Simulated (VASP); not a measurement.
# WSeS in VASP: single point with PBE

Aim: the single point of WSeS with PBE.

Program: VASP 6.6.1. These are calculated values, not measurements. Logs are shortened: lines on timing, memory, paths and dates and some standing lists are left out, and cuts for length are marked.

## (1) The cell of the first run

The cell holds a slab with vacuum, 3 atoms: a = 3.263 Å, b = 3.263 Å, c = 30.533 Å, α = 90.00°, β = 90.00°, γ = 120.00°.

## (2) Single point, PBE

The input, INCAR:

```
PREC = Accurate ; ENCUT = 400
EDIFF = 1E-6 ; ISMEAR = -1
SIGMA = 0.02 ; LREAL = F
LASPH = T ; NELM = 120
ALGO = Normal ; ISIF = 2
LWAVE = F ; LCHARG = F
LDIPOL = T ; IDIPOL = 3
DIPOL = 0.5 0.5 0.295 ; GGA = PE
NBANDS = 20 ; GGA_COMPAT = F
NELMDL = -8
```

The input, KPOINTS:

```
Automatic mesh
0
Gamma
  6 6 1
```

The input, POSCAR:

```
WSeS
1.0
    3.2628212553      0.0000000000      0.0000000000
   -1.6314106277      2.8256860951      0.0000000000
    0.0000000000      0.0000000000     30.5333788144
W S Se
1 1 1
Direct
    0.0000000000      0.0000000000      0.2971836912
    0.3333333333      0.6666666667      0.3465575021
    0.6666666667      0.3333333333      0.2405369654
```

Potentials or basis: VASP PAW PBE potentials, release 64 (W_sv, S, Se).

Command:

```bash
$ cat potpaw_PBE.64/W_sv/POTCAR potpaw_PBE.64/S/POTCAR potpaw_PBE.64/Se/POTCAR > POTCAR
$ mpirun -np 1 vasp_std > vasp.out
```

OUTCAR:

```text
PREC = Accurate
   ENCUT = 400
   EDIFF = 1E-6
   ISMEAR = -1
   LREAL = F
   LASPH = T
   NELM = 120
   ISIF = 2
   GGA = PE
   NELMDL = -8

 ion  position               nearest neighbor table
   1  0.000  0.000  0.297-   2 2.41   2 2.41   2 2.41   3 2.56   3 2.56   3 2.56
   2  0.333  0.667  0.347-   1 2.41   1 2.41   1 2.41
   3  0.667  0.333  0.241-   1 2.56   1 2.56   1 2.56

  LATTYP: Found a hexagonal cell.
 ALAT       =     3.2628212553
 C/A-ratio  =     9.3579685877

  Lattice vectors:

 A1 = (   3.2628212553,   0.0000000000,   0.0000000000)
 A2 = (  -1.6314106277,   2.8256860951,   0.0000000000)
 A3 = (   0.0000000000,   0.0000000000,  30.5333788144)

Analysis of symmetry for initial positions (statically):
=====================================================================
 Subroutine PRICEL returns:
 Original cell was already a primitive cell.

 Routine SETGRP: Setting up the symmetry group for a
 hexagonal supercell.

 Subroutine GETGRP returns: Found  6 space group operations
 (whereof  6 operations were pure point group operations)
 out of a pool of 24 trial point group operations.

The static configuration has the point symmetry C_3v.

Analysis of symmetry for dynamics (positions and initial velocities):
=====================================================================
 Subroutine PRICEL returns:
 Original cell was already a primitive cell.

 Routine SETGRP: Setting up the symmetry group for a
 hexagonal supercell.

 Subroutine GETGRP returns: Found  6 space group operations
 (whereof  6 operations were pure point group operations)
 out of a pool of 24 trial point group operations.

The dynamic configuration has the point symmetry C_3v.

 Subroutine INISYM returns: Found  6 space group operations
 (whereof  6 operations are pure point group operations),
 and found     1 'primitive' translations

----------------------------------------------------------------------------------------

                                     Primitive cell

  volume of cell :     281.5089

  direct lattice vectors                    reciprocal lattice vectors
     3.262821255  0.000000000  0.000000000     0.306483231  0.176948176  0.000000000
    -1.631410628  2.825686095  0.000000000     0.000000000  0.353896352  0.000000000
     0.000000000  0.000000000 30.533378814     0.000000000  0.000000000  0.032751043

  length of vectors
     3.262821255  3.262821255 30.533378814     0.353896352  0.353896352  0.032751043

  position of ions in fractional coordinates (direct lattice)
     0.000000000  0.000000000  0.297183691
     0.333333333  0.666666667  0.346557502
     0.666666667  0.333333333  0.240536965

  ion indices of the primitive-cell ions
   primitive index   ion index
                 1           1
                 2           2
                 3           3

----------------------------------------------------------------------------------------

 KPOINTS: Automatic mesh

Automatic generation of k-mesh.
 Grid dimensions read from file:
 generate k-points for:    6    6    1

 Generating k-lattice:

  Cartesian coordinates                     Fractional coordinates (reciprocal lattice)
     0.051080538  0.029491363  0.000000000     0.166666667  0.000000000  0.000000000
     0.000000000  0.058982725  0.000000000     0.000000000  0.166666667  0.000000000
     0.000000000  0.000000000  0.032751043     0.000000000  0.000000000  1.000000000

  Length of vectors
     0.058982725  0.058982725  0.032751043

  Shift w.r.t. Gamma in fractional coordinates (k-lattice)
     0.000000000  0.000000000  0.000000000

 Subroutine IBZKPT returns following result:
 ===========================================

 Found      7 irreducible k-points:

 Following reciprocal coordinates:
            Coordinates               Weight
  0.000000  0.000000  0.000000      1.000000
  0.166667  0.000000  0.000000      6.000000
  0.333333 -0.000000  0.000000      6.000000
  0.500000 -0.000000  0.000000      3.000000
  0.166667  0.166667  0.000000      6.000000
  0.333333  0.166667  0.000000     12.000000
  0.333333  0.333333  0.000000      2.000000
   k-points           NKPTS =      7   k-points in BZ     NKDIM =      7   number of bands    NBANDS=     20
   number of dos      NEDOS =    301   number of ions     NIONS =      3
   total plane-waves  NPLWV = 115200
   dimension x,y,z NGX =    24 NGY =   24 NGZ =  200
   dimension x,y,z NGXF=    48 NGYF=   48 NGZF=  400
   ions per type =               1   1   1
   NGX,Y,Z   is equivalent  to a cutoff of  12.23, 12.23, 10.89 a.u.
   NGXF,Y,Z  is equivalent  to a cutoff of  24.46, 24.46, 21.78 a.u.
 SYSTEM =  unknown system
   PREC   = accura    normal or accurate (medium, high low for compatibility)
   ISTART =      0    job   : 0-new  1-cont  2-samecut
   ICHARG =      2    charge: 1-file 2-atom 10-const
   ISPIN  =      1    spin polarized calculation?
   LNONCOLLINEAR =      F non collinear calculations
   LSORBIT =      F    spin-orbit coupling
   LASPH  =      T    aspherical Exc in radial PAW
   ENCUT  =  400.0 eV  29.40 Ry    5.42 a.u.   5.32  5.32 49.79*2*pi/ulx,y,z
   NELM   =    120;   NELMIN=  2; NELMDL= -8     # of ELM steps
   EDIFF  = 0.1E-05   stopping-criterion for ELM
   LREAL  =      F    real-space projection
   EDIFFG = 0.1E-04   stopping-criterion for IOM
   NSW    =      0    number of steps for IOM
   IBRION =     -1    ionic relax: 0-MD 1-quasi-New 2-CG
   NFREE  =      0    steps in history (QN), initial steepest desc. (CG)
   ISIF   =      2    stress and relaxation
   ISYM   =      2    0-nonsym 1-usesym 2-fastsym
   POTIM  = 0.5000    time-step for ionic-motion
   TEBEG  =    0.0;   TEEND  =   0.0 temperature during run
   PSTRESS=    0.0 pullay stress
   NELECT =      26.0000    total number of electrons
   NUPDOWN=      -1.0000    fix difference up-down
   EMIN   =  10.00;   EMAX   =-10.00  energy-range for DOS
   EFERMI =   0.00;   METHOD = LEGACY
   ISMEAR =    -1;   SIGMA  =   0.02  broadening in eV -4-tet -1-fermi 0-gaus
   EFERMI_NEDOS =   21; number of points for ismear=-14 and -15
   IALGO  =     38    algorithm
   IMIX   =      4    mixing-type and parameters
     AMIX     =   0.40;   BMIX     =  1.00
     AMIX_MAG =   1.60;   BMIX_MAG =  1.00
  volume/ion in A,a.u.               =      93.84       633.24
  Fermi-wavevector in a.u.,A,eV,Ry     =   0.740006  1.398409  7.450672  0.547609
  Thomas-Fermi vector in A             =   1.834305
   LORBIT       =      0    0 simple, 1 ext, 2 COOP (PROOUT), +10 PAW based schemes
   GGA     = PE    functional components
   LHFCALC =     F    Hartree Fock is set to
   AEXX    =    0.0000 exact exchange contribution
   IVDW    =     0    specifies the selected vdW correction
   LEPSILON=     F    determine dielectric tensor
   LRPA    =     F    only Hartree local field effects (RPA)
 non-spin polarized calculation
  energy-cutoff  :      400.00
  volume of cell :      281.51
 maximum number of plane-waves:      5163
 NGX is ok and might be reduce to    24
   NGX = 11   NGY = 11   NGZ = 99

 number of electron      26.0000000 magnetization

 dipolmoment           0.000000      0.000000      0.028365 electrons x Angstroem

 Free energy of the ion-electron system (eV)
  ---------------------------------------------------
  ext. energy  EPLUGINS =         0.00000000
  ---------------------------------------------------
  free energy    TOTEN  =       -21.83271642 eV

  energy without entropy =      -21.83260375  energy(sigma->0) =      -21.83266009

 E-fermi :  -2.1992     XC(G=0):  -2.5946

 val. band max:       -2.3120819118   @ k =   0.0000   0.0000   0.0000
 cond. band min:      -2.0642593340   @ k =   0.1667   0.1667   0.0000
 fundamental gap:      0.2478225779
 Fermi energy:        -2.1991804082

 k-point     1 :       0.0000    0.0000    0.0000
  band No.  band energies     occupation
      1     -77.1343      2.00000
      2     -41.2980      2.00000
      3     -41.2980      2.00000
      4     -41.2560      2.00000
      5     -17.6810      2.00000
      6     -16.3003      2.00000
[... 12 lines left out ...]
     19       2.1803      0.00000
     20       2.2662      0.00000

 k-point     2 :       0.1667    0.0000    0.0000
  band No.  band energies     occupation
      1     -77.1313      2.00000
      2     -41.3624      2.00000
      3     -41.3132      2.00000
      4     -41.2441      2.00000
      5     -17.2486      2.00000
      6     -16.1544      2.00000
[... 12 lines left out ...]
     19       2.7795      0.00000
     20       2.8191      0.00000

 k-point     3 :       0.3333   -0.0000    0.0000
  band No.  band energies     occupation
      1     -77.1255      2.00000
      2     -41.4891      2.00000
      3     -41.3434      2.00000
      4     -41.2203      2.00000
      5     -16.2668      2.00000
      6     -15.7600      2.00000
[... 12 lines left out ...]
     19       3.5855      0.00000
     20       3.9396      0.00000

 k-point     4 :       0.5000   -0.0000    0.0000
  band No.  band energies     occupation
      1     -77.1226      2.00000
      2     -41.5513      2.00000
      3     -41.3584      2.00000
      4     -41.2083      2.00000
      5     -15.8961      2.00000
      6     -15.2241      2.00000
[... 12 lines left out ...]
     19       3.1946      0.00000
     20       4.3979      0.00000

 k-point     5 :       0.1667    0.1667    0.0000
  band No.  band energies     occupation
      1     -77.1270      2.00000
      2     -41.4456      2.00000
      3     -41.3482      2.00000
      4     -41.2262      2.00000
      5     -16.5045      2.00000
      6     -15.9101      2.00000
[... 12 lines left out ...]
     19       3.7838      0.00000
     20       3.8659      0.00000

 k-point     6 :       0.3333    0.1667    0.0000
  band No.  band energies     occupation
      1     -77.1226      2.00000
      2     -41.5191      2.00000
      3     -41.3915      2.00000
      4     -41.2084      2.00000
      5     -15.7576      2.00000
      6     -15.4167      2.00000
[... 12 lines left out ...]
     19       4.0262      0.00000
     20       4.9592      0.00000

 k-point     7 :       0.3333    0.3333    0.0000
  band No.  band energies     occupation
      1     -77.1211      2.00000
      2     -41.4774      2.00000
      3     -41.4727      2.00000
      4     -41.2024      2.00000
      5     -15.3686      2.00000
      6     -15.3478      2.00000
[... 12 lines left out ...]
     19       5.4536      0.00000
     20       5.7543      0.00000

------------------------ aborting loop because EDIFF is reached ----------------------------------------

 vacuum level on the upper side and lower side of the slab       (xc-potential included)         0.265        -0.281

  FORCE on cell =-STRESS in cart. coord.  units (eV):
  Direction    XX          YY          ZZ          XY          YZ          ZX
  --------------------------------------------------------------------------------------
  -------------------------------------------------------------------------------------
  Total        0.6663265      0.6663265      0.9190324     -0.0000000      0.0000000      0.0000000
  in kB        3.7923254      3.7923254      5.2305740     -0.0000000      0.0000000      0.0000000
  external PRESSURE =       4.2717416 kB  Pullay stress =       0.0000000 kB

 VOLUME and BASIS-vectors are now :
 -----------------------------------------------------------------------------
  energy-cutoff  :      400.00
  volume of cell :      281.51
      direct lattice vectors                 reciprocal lattice vectors
     3.262821255  0.000000000  0.000000000     0.306483231  0.176948176  0.000000000
    -1.631410628  2.825686095  0.000000000     0.000000000  0.353896352  0.000000000
     0.000000000  0.000000000 30.533378814     0.000000000  0.000000000  0.032751043

 POSITION                                       TOTAL-FORCE (eV/Angst)
 -----------------------------------------------------------------------------------
      0.00000      0.00000      9.07402        -0.000000     -0.000000     -0.093942
     -0.00000      1.88379     10.58157         0.000000     -0.000000      0.341918
      1.63141      0.94190      7.34441        -0.000000      0.000000     -0.247977
 -----------------------------------------------------------------------------------
    total drift:                                0.000000      0.000000      0.000811

  FREE ENERGIE OF THE ION-ELECTRON SYSTEM (eV)
  ---------------------------------------------------
  free  energy   TOTEN  =       -21.8327164211 eV

  energy  without entropy=      -21.8326037539  energy(sigma->0) =      -21.83266009

 vacuum level on the upper side and lower side of the slab         2.658         2.102
```

Wall time 78 s (1 thread of Intel Xeon 8481C, shared host); peak memory 0.33 GiB.

What came out:

| Quantity | Value |
| --- | --- |
| Free energy | -21.8327 eV |
| Largest force | 0.342 eV/Å |
| Band gap on the k mesh | zero (bands 13 and 14 overlap by 0.61 eV) |

Forces on the atoms (eV/Å):
```
W    0.000  0.000 -0.094
S    0.000  0.000  0.342
Se   0.000  0.000 -0.248
```

Caveat: the k points lie up to 0.37 Å⁻¹ apart, too coarse for converged energies and pressures of a metal; spin-orbit coupling is left out, which moves the levels of the heavy elements.

The gap in the log of VASP goes by the Fermi energy; the results here count the filled bands.